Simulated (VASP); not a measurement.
# Ti3Al (P6_3/mmc) in VASP: further runs, part 2 of 2

VASP 6.6.1. Earlier steps stand in the parts before.

### 3 Single point, PBE+D3(BJ)

This run uses another cell than the first one, of 15.91 Å³/atom.

Contents of INCAR:

```
PREC = Accurate
ENCUT = 520
EDIFF = 1E-7
ISMEAR = 0
SIGMA = 0.1
LREAL = False
LASPH = True
NELM = 80
ALGO = Fast
ISIF = 2
LWAVE = False
LCHARG = False
GGA = PE
IVDW = 12
NBANDS = 49
```

Contents of KPOINTS:

```
Automatic mesh
0
Gamma
  9 9 8
```

Contents of POSCAR:

```
Ti3Al
1.0
    5.6596585754      0.0000000000      0.0000000000
   -2.8298292877      4.9014081030      0.0000000000
    0.0000000000      0.0000000000      4.5869671911
Ti Al
6 2
Direct
    0.8301623643      0.6603247286      0.2500000000
    0.1698376357      0.8301623643      0.7500000000
    0.3396752714      0.1698376357      0.2500000000
    0.1698376357      0.3396752714      0.7500000000
    0.8301623643      0.1698376357      0.2500000000
    0.6603247286      0.8301623643      0.7500000000
    0.3333333333      0.6666666667      0.2500000000
    0.6666666667      0.3333333333      0.7500000000
```

Potentials or basis: VASP PAW PBE potentials, release 64 (Ti_sv, Al).

Command:

```bash
$ cat potpaw_PBE.64/Ti_sv/POTCAR potpaw_PBE.64/Al/POTCAR > POTCAR
$ mpirun -np 1 vasp_std > vasp.out
```

OUTCAR:

```text
PREC = Accurate
   ENCUT = 520
   EDIFF = 1E-7
   ISMEAR = 0
   LREAL = False
   LASPH = True
   NELM = 80
   ISIF = 2
   GGA = PE
   IVDW = 12
 IVDW          = 12

 ion  position               nearest neighbor table
   1  0.830  0.660  0.250-   3 2.78   5 2.78   8 2.80   8 2.80   7 2.83   7 2.83   6 2.83   2 2.83
                             6 2.83   2 2.83   5 2.88   3 2.88
   2  0.170  0.830  0.750-   4 2.78   6 2.78   7 2.80   7 2.80   8 2.83   8 2.83   3 2.83   3 2.83
                             1 2.83   1 2.83   4 2.88   6 2.88
   3  0.340  0.170  0.250-   1 2.78   5 2.78   8 2.80   8 2.80   7 2.83   7 2.83   2 2.83   2 2.83
                             4 2.83   4 2.83   1 2.88   5 2.88
   4  0.170  0.340  0.750-   2 2.78   6 2.78   7 2.80   7 2.80   8 2.83   8 2.83   3 2.83   5 2.83
                             5 2.83   3 2.83   2 2.88   6 2.88
   5  0.830  0.170  0.250-   1 2.78   3 2.78   8 2.80   8 2.80   7 2.83   7 2.83   6 2.83   6 2.83
                             4 2.83   4 2.83   1 2.88   3 2.88
   6  0.660  0.830  0.750-   4 2.78   2 2.78   7 2.80   7 2.80   8 2.83   8 2.83   5 2.83   5 2.83
                             1 2.83   1 2.83   4 2.88   2 2.88
   7  0.333  0.667  0.250-   2 2.80   2 2.80   4 2.80   4 2.80   6 2.80   6 2.80   3 2.83   1 2.83
                             5 2.83   5 2.83   3 2.83   1 2.83
   8  0.667  0.333  0.750-   5 2.80   5 2.80   1 2.80   1 2.80   3 2.80   3 2.80   6 2.83   4 2.83
                             2 2.83   2 2.83   6 2.83   4 2.83

  LATTYP: Found a hexagonal cell.
 ALAT       =     5.6596585754
 C/A-ratio  =     0.8104671209

  Lattice vectors:

 A1 = (   5.6596585754,   0.0000000000,   0.0000000000)
 A2 = (  -2.8298292877,   4.9014081030,   0.0000000000)
 A3 = (   0.0000000000,   0.0000000000,   4.5869671911)

Analysis of symmetry for initial positions (statically):
=====================================================================
 Subroutine PRICEL returns:
 Original cell was already a primitive cell.

 Routine SETGRP: Setting up the symmetry group for a
 hexagonal supercell.

 Subroutine GETGRP returns: Found 24 space group operations
 (whereof 12 operations were pure point group operations)
[... 158 lines left out ...]
   IVDW    =    12    specifies the selected vdW correction
   LEPSILON=     F    determine dielectric tensor
   LRPA    =     F    only Hartree local field effects (RPA)
 non-spin polarized calculation
 RMM-DIIS sequential band-by-band and
 Gauss-broadening in eV      SIGMA  =   0.10
  energy-cutoff  :      520.00
  volume of cell :      127.24
 maximum number of plane-waves:      3461
 NGX is ok and might be reduce to    42

 number of electron      78.0000021 magnetization

 Free energy of the ion-electron system (eV)
  ---------------------------------------------------
  ext. energy  EPLUGINS =         0.00000000
  ---------------------------------------------------
  free energy    TOTEN  =       -56.64824164 eV

  energy without entropy =      -56.62351569  energy(sigma->0) =      -56.63587866

 E-fermi :   8.7129     XC(G=0): -11.5220

 val. band max:        8.7066798899   @ k =   0.2222   0.1111   0.5000
 cond. band min:       8.7308375654   @ k =   0.2222   0.0000   0.0000
 fundamental gap:      0.0241576754
 Fermi energy:         8.7128576567

 k-point     1 :       0.0000    0.0000    0.0000
  band No.  band energies     occupation
      1     -47.7951      2.00000
      2     -47.6838      2.00000
      3     -47.6806      2.00000
      4     -47.6806      2.00000
      5     -47.6273      2.00000
      6     -47.6273      2.00000
[... 1237 lines left out ...]
     48      10.7262      0.00000
     49      11.0325      0.00000

 [... further k-points ...]

------------------------ aborting loop because EDIFF is reached ----------------------------------------

 Edisp (eV)   -4.57999

 E8    (eV) :    -2.1516

  FORCE on cell =-STRESS in cart. coord.  units (eV):
  Direction    XX          YY          ZZ          XY          YZ          ZX
  --------------------------------------------------------------------------------------
  -------------------------------------------------------------------------------------
  Total      -0.13356    -0.13356    -0.11171     0.00000    -0.00000     0.00000
  in kB      -1.68168    -1.68168    -1.40659     0.00000    -0.00000     0.00000
  external pressure =       -1.59 kB  Pullay stress =        0.00 kB

 VOLUME and BASIS-vectors are now :
 -----------------------------------------------------------------------------
  energy-cutoff  :      520.00
  volume of cell :      127.24
      direct lattice vectors                 reciprocal lattice vectors
     5.659658575  0.000000000  0.000000000     0.176689104  0.102011501  0.000000000
    -2.829829288  4.901408103  0.000000000     0.000000000  0.204023003  0.000000000
     0.000000000  0.000000000  4.586967191     0.000000000  0.000000000  0.218008972

 POSITION                                       TOTAL-FORCE (eV/Angst)
 -----------------------------------------------------------------------------------
      2.82983      3.23652      1.14674         0.000000      0.008436     -0.000000
     -1.38799      4.06896      3.44023        -0.007306      0.004218      0.000000
      1.44183      0.83244      1.14674        -0.007306     -0.004218      0.000000
      0.00000      1.66489      3.44023         0.000000     -0.008436      0.000000
      4.21782      0.83244      1.14674         0.007306     -0.004218     -0.000000
      1.38799      4.06896      3.44023         0.007306      0.004218     -0.000000
     -0.00000      3.26761      1.14674         0.000000      0.000000      0.000000
      2.82983      1.63380      3.44023         0.000000      0.000000      0.000000
 -----------------------------------------------------------------------------------
    total drift:                                0.000000     -0.000000      0.000000

  FREE ENERGIE OF THE ION-ELECTRON SYSTEM (eV)
  ---------------------------------------------------
  free  energy   TOTEN  =       -61.2282285292 eV

  energy  without entropy=      -61.2035025802  energy(sigma->0) =      -61.21586555
```

stdout:

```text
POSCAR found type information on POSCAR TiAl
 POSCAR found :  2 types and       8 ions
[... 34 lines left out ...]
 num prob  num prob  num prob  num prob WARNING in EDDRMM: call to ZHEGV failed, returncode =   8  4     13
 num prob  num prob  n
```

Run time: 31 min. Hardware: 1 thread of Intel Xeon Platinum 8259CL at 2.50GHz (Skylake/Cascade Lake), shared host; peak memory 0.43 GiB.

Results:

```
Free energy                : -61.2282 eV
Pressure                   : -0.2 GPa
Largest force              : 0.008 eV/Å
Band gap on the k mesh     : zero (bands 39 and 40 overlap by 0.26 eV)
Dispersion energy per atom : -0.572 eV
```

Forces in eV/Å, atoms in the order of the input:
```
Ti   0.000  0.008  0.000
Ti  -0.007  0.004  0.000
Ti  -0.007 -0.004  0.000
Ti   0.000 -0.008  0.000
Ti   0.007 -0.004  0.000
Ti   0.007  0.004  0.000
Al   0.000  0.000  0.000
Al   0.000  0.000  0.000
```

The gap in the log of VASP goes by the Fermi energy; the results here count the filled bands.